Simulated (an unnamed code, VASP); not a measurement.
One calculation of Si3Ni, two programs

Contents of INCAR:

```
SYSTEM = Si3Ni
ALGO = Normal
EDIFF = 1E-6
ENCUT = 520
GGA = PS
ISIF = 2
ISMEAR = 0
ISPIN = 2
KPAR = 4
LASPH = .True.
LCHARG = .False.
LMAXMIX = 4
LORBIT = 11
LREAL = .False.
LWAVE = .False.
MAGMOM = 0 0 0 0 0 0 1 -1
NBANDS = 36
NELM = 150
PREC = Accurate
SIGMA = 0.1
```

KPOINTS

```
k-points
0
Gamma
  12 12 6
  0 0 0
```

File POSCAR:

```
Si3Ni
1.0
    3.7003493891      0.0000000000      0.0000000000
    0.0000000000      3.7003493891      0.0000000000
    0.0000000000      0.0000000000      7.4006987783
Si Ni
6 2
Direct
    0.0000000000      0.5000000000      0.2500000000
    0.5000000000      1.0000000000      0.2500000000
    0.5000000000      0.5000000000      1.0000000000
    0.0000000000      0.5000000000      0.7500000000
    0.5000000000      1.0000000000      0.7500000000
    0.5000000000      0.5000000000      0.5000000000
    0.0000000000      1.0000000000      1.0000000000
    0.0000000000      1.0000000000      0.5000000000
```

Input for the unnamed code:

```yaml
crystal:
  lattice:
    - [3.7003493891, 0.0, 0.0]
    - [0.0, 3.7003493891, 0.0]
    - [0.0, 0.0, 7.4006987783]
  atoms:
    - { symbol: Si, position: [0.0, 0.5, 0.25] }
    - { symbol: Si, position: [0.5, 1.0, 0.25] }
    - { symbol: Si, position: [0.5, 0.5, 1.0] }
    - { symbol: Ni, position: [0.0, 1.0, 1.0], spin: 1.0 }
    - { symbol: Si, position: [0.0, 0.5, 0.75] }
    - { symbol: Si, position: [0.5, 1.0, 0.75] }
    - { symbol: Si, position: [0.5, 0.5, 0.5] }
    - { symbol: Ni, position: [0.0, 1.0, 0.5], spin: -1.0 }
basis:
  ecutwfc: 420
kpoints:
  mp_grid: { grid: [12, 12, 6] }
hamiltonian:
  xc: pbesol
scf:
  occupations: { method: gaussian, width: 0.1 }
  lower_state_search: "off"
output:
  forces: true
  stress: true
  eigenvalues: true
  populations: true
magnetization:
  spin_polarized: true
```

Alike in both runs: task single point; functional PBEsol; k mesh 12 × 12 × 6; occupations gaussian, width 0.1 eV; collinear spin.

```csv
,VASP,unnamed code
version,VASP 6.6.1,unnamed code
potentials or method,"VASP PAW PBE potentials, release 64 (Si, Ni)","scalar-relativistic, plane waves, PAW"
plane-wave cutoff (eV),520,420
valence electrons in the cell,44,60
```

VASP gave:

- gap on the k mesh at the Fermi level (eV): none
- pressure (GPa): 0.3
- net moment per atom (μB): 0.00

Task: Estimate the unnamed code's values.

Result: gap on the k mesh at the Fermi level (eV): none; pressure (GPa): 0.0; net moment per atom (μB): 0.00.

VASP's potentials were made for PBE, not for PBEsol. A gap of «none» marks a metal or a gap that the smearing closes. The functional is the same, so the differences come from potentials, cutoffs and numerics. VASP's potentials hold 44 valence electrons a cell and the unnamed code's 60, so a difference there can come from the potentials and not from the codes. The unnamed code's warnings: seeded moment not kept.

Time and hardware:

|  | unnamed code | VASP |
| --- | --- | --- |
| wall time | 39 s | not given |
| run on | 1 thread | 4 cores (one MPI rank each) |
| processor | Intel Xeon Platinum 8488C (Sapphire Rapids) | Intel Xeon Platinum 8259CL (Skylake/Cascade Lake) |
| launch command | `dft run input.yaml --threads 1 --pin off --max-ram 2560MiB --backend cpu --events-out ev --progress --plain --runs-dir out` | `mpirun -np 4 vasp_std > vasp.out` |

Each time is that of a single run on a host shared with other jobs, which can slow it. A time includes anything else that the run computed. The unnamed code was a development build.
